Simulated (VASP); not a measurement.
# AlAs (F-43m) in VASP: further runs

Aim: see how the results for AlAs move with the level of theory and the settings. Levels: LDA, RPBE+D4. Tasks: single point.

All numbers are computed with VASP 6.6.1; they aren't measurements. Logs are shortened: lines on timing, memory, paths and dates and some standing lists are left out, and cuts for length are marked.

## (1) The cell of the first run

The structure is cubic, space group F-43m (No. 216). The conventional cell has a = 5.772 Å, b = 5.772 Å, c = 5.772 Å, α = 90.00°, β = 90.00°, γ = 90.00°. Within 3.3 Å of As (site symmetry -43m) lie 4 Al at 2.50 Å. Al (site symmetry -43m) has 4 As at 2.50 Å within 3.3 Å.

## (2) Single point, LDA

INCAR reads:

```
SYSTEM = AlAs
ALGO = Normal
EDIFF = 1E-6
ENCUT = 500
GGA = CA
GGA_COMPAT = .FALSE.
ISIF = 2
ISMEAR = -1
LASPH = .TRUE.
LCHARG = .FALSE.
LREAL = .FALSE.
LWAVE = .FALSE.
NBANDS = 11
NELM = 120
PREC = Accurate
SIGMA = 0.05
```

KPOINTS reads:

```
k-points
0
G
  8 8 8
  0 0 0
```

POSCAR reads:

```
AlAs
1.0
    0.0000000000      2.8859121326      2.8859121326
    2.8859121326      0.0000000000      2.8859121326
    2.8859121326      2.8859121326      0.0000000000
As Al
1 1
Direct
    0.7500000000      0.7500000000      0.7500000000
    0.0000000000      0.0000000000      0.0000000000
```

Potentials or basis: VASP PAW LDA potentials, release 64 (As, Al).

On the command line:

```console
$ cat potpaw_LDA.64/As/POTCAR potpaw_LDA.64/Al/POTCAR > POTCAR
$ mpirun -np 1 vasp_std > vasp.out
```

OUTCAR:

```text
SYSTEM = AlAs
   EDIFF = 1E-6
   ENCUT = 500
   GGA = CA
   ISIF = 2
   ISMEAR = -1
   LASPH = .TRUE.
   LREAL = .FALSE.
   NELM = 120
   PREC = Accurate

 ion  position               nearest neighbor table
   1  0.750  0.750  0.750-   2 2.50   2 2.50   2 2.50   2 2.50
   2  0.000  0.000  0.000-   1 2.50   1 2.50   1 2.50   1 2.50

  LATTYP: Found a face centered cubic cell.
 ALAT       =     5.7718242652

  Lattice vectors:

 A1 = (   0.0000000000,   2.8859121326,   2.8859121326)
 A2 = (   2.8859121326,   0.0000000000,   2.8859121326)
 A3 = (   2.8859121326,   2.8859121326,   0.0000000000)

Analysis of symmetry for initial positions (statically):
=====================================================================
 Subroutine PRICEL returns:
 Original cell was already a primitive cell.

 Routine SETGRP: Setting up the symmetry group for a
 face centered cubic supercell.

 Subroutine GETGRP returns: Found 24 space group operations
 (whereof 24 operations were pure point group operations)
 out of a pool of 48 trial point group operations.

The static configuration has the point symmetry T_d .

Analysis of symmetry for dynamics (positions and initial velocities):
=====================================================================
 Subroutine PRICEL returns:
 Original cell was already a primitive cell.

 Routine SETGRP: Setting up the symmetry group for a
 face centered cubic supercell.

 Subroutine GETGRP returns: Found 24 space group operations
 (whereof 24 operations were pure point group operations)
 out of a pool of 48 trial point group operations.

The dynamic configuration has the point symmetry T_d .

 Subroutine INISYM returns: Found 24 space group operations
 (whereof 24 operations are pure point group operations),
 and found     1 'primitive' translations

----------------------------------------------------------------------------------------

                                     Primitive cell

  volume of cell :      48.0706

  direct lattice vectors                    reciprocal lattice vectors
     0.000000000  2.885912133  2.885912133    -0.173255448  0.173255448  0.173255448
     2.885912133  0.000000000  2.885912133     0.173255448 -0.173255448  0.173255448
     2.885912133  2.885912133  0.000000000     0.173255448  0.173255448 -0.173255448

  length of vectors
     4.081296078  4.081296078  4.081296078     0.300087239  0.300087239  0.300087239

  position of ions in fractional coordinates (direct lattice)
     0.750000000  0.750000000  0.750000000
[... 80 lines left out ...]
   EDIFFG = 0.1E-04   stopping-criterion for IOM
   NSW    =      0    number of steps for IOM
   IBRION =     -1    ionic relax: 0-MD 1-quasi-New 2-CG
   NFREE  =      0    steps in history (QN), initial steepest desc. (CG)
   ISIF   =      2    stress and relaxation
   ISYM   =      2    0-nonsym 1-usesym 2-fastsym
   POTIM  = 0.5000    time-step for ionic-motion
   TEBEG  =    0.0;   TEEND  =   0.0 temperature during run
   PSTRESS=    0.0 pullay stress
   NELECT =       8.0000    total number of electrons
   NUPDOWN=      -1.0000    fix difference up-down
   EMIN   =  10.00;   EMAX   =-10.00  energy-range for DOS
   EFERMI =   0.00;   METHOD = LEGACY
   ISMEAR =    -1;   SIGMA  =   0.05  broadening in eV -4-tet -1-fermi 0-gaus
   EFERMI_NEDOS =   21; number of points for ismear=-14 and -15
   IALGO  =     38    algorithm
   IMIX   =      4    mixing-type and parameters
     AMIX     =   0.40;   BMIX     =  1.00
     AMIX_MAG =   1.60;   BMIX_MAG =  1.00
  volume/ion in A,a.u.               =      24.04       162.20
  Fermi-wavevector in a.u.,A,eV,Ry     =   0.900489  1.701677 11.032697  0.810880
  Thomas-Fermi vector in A             =   2.023453
   LORBIT       =      0    0 simple, 1 ext, 2 COOP (PROOUT), +10 PAW based schemes
   GGA     = CA    functional components
   LHFCALC =     F    Hartree Fock is set to
   AEXX    =    0.0000 exact exchange contribution
   IVDW    =     0    specifies the selected vdW correction
   LEPSILON=     F    determine dielectric tensor
   LRPA    =     F    only Hartree local field effects (RPA)
 non-spin polarized calculation
  energy-cutoff  :      500.00
  volume of cell :       48.07
 maximum number of plane-waves:      1243
 NGX is ok and might be reduce to    30
   NGX = 15   NGY = 15   NGZ = 15

 number of electron       7.9999999 magnetization

 Free energy of the ion-electron system (eV)
  ---------------------------------------------------
  ext. energy  EPLUGINS =         0.00000000
  ---------------------------------------------------
  free energy    TOTEN  =       -10.46440531 eV

  energy without entropy =      -10.46440529  energy(sigma->0) =      -10.46440530

 E-fermi :   4.0115     XC(G=0):  -9.0602

 val. band max:        3.2946989831   @ k =   0.0000   0.0000   0.0000
 cond. band min:       4.7245021558   @ k =   0.5000   0.5000   0.0000
 fundamental gap:      1.4298031727
 Fermi energy:         4.0115495861

 k-point     1 :       0.0000    0.0000    0.0000
  band No.  band energies     occupation
      1      -8.2864      2.00000
      2       3.2947      2.00000
      3       3.2947      2.00000
      4       3.2947      2.00000
      5       4.7276      0.00000
      6       7.4421      0.00000
      7       7.4421      0.00000
      8       7.4421      0.00000
      9      11.6055      0.00000
     10      12.2133      0.00000
     11      12.2133      0.00000
[... 309 lines left out ...]
 k-point    24 :      -0.3750    0.2500    0.1250
  band No.  band energies     occupation
      1      -6.7673      2.00000
      2      -1.7798      2.00000
      3       0.7263      2.00000
      4       1.8431      2.00000
      5       6.7233      0.00000
      6       7.3996      0.00000
      7       9.6761      0.00000
      8      10.6130      0.00000
      9      11.3304      0.00000
     10      13.9665      0.00000
     11      15.0967      0.00000

 [... further k-points ...]
[... 5 lines left out ...]
  --------------------------------------------------------------------------------------
  -------------------------------------------------------------------------------------
  Total       -1.3760752     -1.3760752     -1.3760752     -0.0000000      0.0000000     -0.0000000
  in kB      -45.8641582    -45.8641582    -45.8641582     -0.0000000      0.0000000     -0.0000000
  external PRESSURE =     -45.8641582 kB  Pullay stress =       0.0000000 kB

 VOLUME and BASIS-vectors are now :
 -----------------------------------------------------------------------------
  energy-cutoff  :      500.00
  volume of cell :       48.07
      direct lattice vectors                 reciprocal lattice vectors
     0.000000000  2.885912133  2.885912133    -0.173255448  0.173255448  0.173255448
     2.885912133  0.000000000  2.885912133     0.173255448 -0.173255448  0.173255448
     2.885912133  2.885912133  0.000000000     0.173255448  0.173255448 -0.173255448

 POSITION                                       TOTAL-FORCE (eV/Angst)
 -----------------------------------------------------------------------------------
      4.32887      4.32887      4.32887        -0.000000      0.000000     -0.000000
      0.00000      0.00000      0.00000         0.000000     -0.000000      0.000000
 -----------------------------------------------------------------------------------
    total drift:                               -0.000000     -0.000000     -0.000000

  FREE ENERGIE OF THE ION-ELECTRON SYSTEM (eV)
  ---------------------------------------------------
  free  energy   TOTEN  =       -10.4644053080 eV

  energy  without entropy=      -10.4644052923  energy(sigma->0) =      -10.46440530
```

stdout:

```text
POSCAR found type information on POSCAR AsAl
 POSCAR found :  2 types and       2 ions
 scaLAPACK will be used
 LDA part: xc-table for (Slater(with rela. corr.)+CA(PZ))
 , standard interpolation
 POSCAR, INCAR and KPOINTS ok, starting setup
 FFT: planning ... GRIDC
 FFT: planning ... GRID_SOFT
 FFT: planning ... GRID
 WAVECAR not read
 entering main loop
```

Wall time 27 s (1 thread of AMD EPYC 7R13, shared host); peak memory 0.12 GiB.

Results:

```yaml
Free_energy: -10.4644 eV
Pressure: -4.6 GPa
Band_gap_on_the_k_mesh: 1.43 eV, indirect (the least direct gap lies 3.1 meV higher)
```

Levels at points of the mesh, in eV from the valence-band top:
```csv
k point,band 1,band 2,band 3,band 4,band 5,band 6,band 7,band 8,band 9
"(0.00, 0.00, 0.00)",-11.58,0.00,0.00,0.00,1.43,4.15,4.15,4.15,8.31
"(0.50, 0.00, 0.00)",-10.30,-5.35,-0.78,-0.78,1.81,4.59,4.59,7.46,10.51
"(0.50, 0.50, 0.00)",-9.81,-5.25,-2.05,-2.05,1.43,2.19,9.75,9.75,10.95
```

A k mesh can miss the band edges. Expect the measured gap to be larger: semilocal functionals such as LDA lack the derivative discontinuity.

## (3) Single point, RPBE+D4

This run uses another cell than the first one, of 23.58 Å³/atom, 0.981 times its volume.

INCAR reads:

```
SYSTEM = AlAs
PREC = Accurate
ENCUT = 500
EDIFF = 1E-6
ISMEAR = -1
SIGMA = 0.05
LREAL = .FALSE.
LASPH = .TRUE.
NELM = 120
ALGO = Normal
ISIF = 2
LWAVE = .FALSE.
LCHARG = .TRUE.
GGA = RP
IVDW = 13
LELF = .TRUE.
LVHAR = .TRUE.
NBANDS = 11
GGA_COMPAT = .FALSE.
```

KPOINTS reads:

```
Automatic mesh
0
G
  8 8 8
  0 0 0
```

POSCAR reads:

```
AlAs
1.0
    0.0000000000      2.8676463766      2.8676463766
    2.8676463766      0.0000000000      2.8676463766
    2.8676463766      2.8676463766      0.0000000000
As Al
1 1
Direct
    0.7500000000      0.7500000000      0.7500000000
    0.0000000000      0.0000000000      0.0000000000
```

Potentials or basis: VASP PAW PBE potentials, release 64 (As, Al).

On the command line:

```console
$ cat potpaw_PBE.64/As/POTCAR potpaw_PBE.64/Al/POTCAR > POTCAR
$ mpirun -np 1 vasp_std > vasp.out
```

OUTCAR:

```text
SYSTEM = AlAs
   PREC = Accurate
   ENCUT = 500
   EDIFF = 1E-6
   ISMEAR = -1
   LREAL = .FALSE.
   LASPH = .TRUE.
   NELM = 120
   ISIF = 2
   GGA = RP
   IVDW = 13

 ion  position               nearest neighbor table
   1  0.750  0.750  0.750-   2 2.48   2 2.48   2 2.48   2 2.48
   2  0.000  0.000  0.000-   1 2.48   1 2.48   1 2.48   1 2.48

  LATTYP: Found a face centered cubic cell.
 ALAT       =     5.7352927532

  Lattice vectors:

 A1 = (   0.0000000000,   2.8676463766,   2.8676463766)
 A2 = (   2.8676463766,   0.0000000000,   2.8676463766)
 A3 = (   2.8676463766,   2.8676463766,   0.0000000000)

Analysis of symmetry for initial positions (statically):
=====================================================================
 Subroutine PRICEL returns:
 Original cell was already a primitive cell.

 Routine SETGRP: Setting up the symmetry group for a
 face centered cubic supercell.

 Subroutine GETGRP returns: Found 24 space group operations
 (whereof 24 operations were pure point group operations)
 out of a pool of 48 trial point group operations.

The static configuration has the point symmetry T_d .

Analysis of symmetry for dynamics (positions and initial velocities):
=====================================================================
 Subroutine PRICEL returns:
[... 174 lines left out ...]
      9      12.5322      0.00000
     10      12.5611      0.00000
     11      12.5611      0.00000
[... 309 lines left out ...]
 k-point    24 :      -0.3750    0.2500    0.1250
  band No.  band energies     occupation
      1      -6.3873      2.00000
      2      -1.4373      2.00000
      3       1.0818      2.00000
      4       2.1816      2.00000
      5       7.2846      0.00000
      6       7.9241      0.00000
      7      10.2113      0.00000
      8      11.2004      0.00000
      9      11.9166      0.00000
     10      14.5542      0.00000
     11      15.8127      0.00000

 [... further k-points ...]

------------------------ aborting loop because EDIFF is reached ----------------------------------------

  DFT-D4 for vdW energy calculation

  Edisp (eV):   -1.20005

  FORCE on cell =-STRESS in cart. coord.  units (eV):
  Direction    XX          YY          ZZ          XY          YZ          ZX
  --------------------------------------------------------------------------------------
  -------------------------------------------------------------------------------------
  Total      -1.04075    -1.04075    -1.04075     0.00000     0.00000    -0.00000
  in kB     -35.35482   -35.35482   -35.35482     0.00000     0.00000    -0.00000
  external pressure =      -35.35 kB  Pullay stress =        0.00 kB

 VOLUME and BASIS-vectors are now :
 -----------------------------------------------------------------------------
  energy-cutoff  :      500.00
  volume of cell :       47.16
      direct lattice vectors                 reciprocal lattice vectors
     0.000000000  2.867646377  2.867646377    -0.174359016  0.174359016  0.174359016
     2.867646377  0.000000000  2.867646377     0.174359016 -0.174359016  0.174359016
     2.867646377  2.867646377  0.000000000     0.174359016  0.174359016 -0.174359016

 POSITION                                       TOTAL-FORCE (eV/Angst)
 -----------------------------------------------------------------------------------
      4.30147      4.30147      4.30147        -0.000000     -0.000000     -0.000000
      0.00000      0.00000      0.00000         0.000000      0.000000      0.000000
 -----------------------------------------------------------------------------------
    total drift:                               -0.000000     -0.000000     -0.000000

  FREE ENERGIE OF THE ION-ELECTRON SYSTEM (eV)
  ---------------------------------------------------
  free  energy   TOTEN  =       -10.0175949633 eV

  energy  without entropy=      -10.0175949601  energy(sigma->0) =      -10.01759496
```

OSZICAR:

```text
N       E                     dE             d eps       ncg     rms          rms(c)
DAV:   1     0.141915624745E+02    0.14192E+02   -0.28865E+03   638   0.532E+02
DAV:   2    -0.800775983099E+01   -0.22199E+02   -0.21330E+02   792   0.867E+01
DAV:   3    -0.897702700534E+01   -0.96927E+00   -0.96741E+00   826   0.182E+01
DAV:   4    -0.898490791364E+01   -0.78809E-02   -0.78804E-02   718   0.193E+00
DAV:   5    -0.898506776753E+01   -0.15985E-03   -0.15985E-03   808   0.270E-01    0.338E+00
DAV:   6    -0.883049612233E+01    0.15457E+00   -0.30836E-01   686   0.200E+00    0.196E+00
DAV:   7    -0.881302436287E+01    0.17472E-01   -0.15821E-01   737   0.160E+00    0.696E-01
DAV:   8    -0.881687533101E+01   -0.38510E-02   -0.13361E-02   677   0.557E-01    0.132E-01
DAV:   9    -0.881716762330E+01   -0.29229E-03   -0.41537E-04   791   0.120E-01    0.855E-02
DAV:  10    -0.881753880606E+01   -0.37118E-03   -0.74831E-04   677   0.143E-01    0.217E-02
DAV:  11    -0.881754382680E+01   -0.50207E-05   -0.56703E-05   778   0.301E-02    0.107E-02
DAV:  12    -0.881754578365E+01   -0.19569E-05   -0.60267E-06   701   0.139E-02    0.493E-03
DAV:  13    -0.881754623263E+01   -0.44898E-06   -0.25139E-06   752   0.774E-03
   1 F= -.10017595E+02 E0= -.10017595E+02  d E =-.319043E-08
```

stdout:

```text
POSCAR found type information on POSCAR AsAl
 POSCAR found :  2 types and       2 ions
 scaLAPACK will be used
 -----------------------------------------------------------------------------
|                                                                             |
|                                                                             |
|     You enforced a specific xc type in the INCAR file but a different       |
|     I HOPE YOU KNOW WHAT YOU ARE DOING!                                     |
|                                                                             |
 -----------------------------------------------------------------------------

 LDA part: xc-table for (Slater+PW92), standard interpolation
 POSCAR, INCAR and KPOINTS ok, starting setup
 FFT: planning ... GRIDC
 FFT: planning ... GRID_SOFT
 FFT: planning ... GRID
 WAVECAR not read
 entering main loop
```

Run time: 39 s. Hardware: 1 thread of AMD EPYC 7R13, shared host; peak memory 0.14 GiB.

Results:

| Property | Result |
| --- | --- |
| Free energy | -10.0176 eV |
| Pressure | -3.5 GPa |
| Band gap on the k mesh | 1.58 eV, indirect (least direct gap 1.89 eV) |
| Dispersion energy per atom | -0.600 eV |

Caveat: the PAW data sets were made with another functional, which shifts forces and pressure a little.
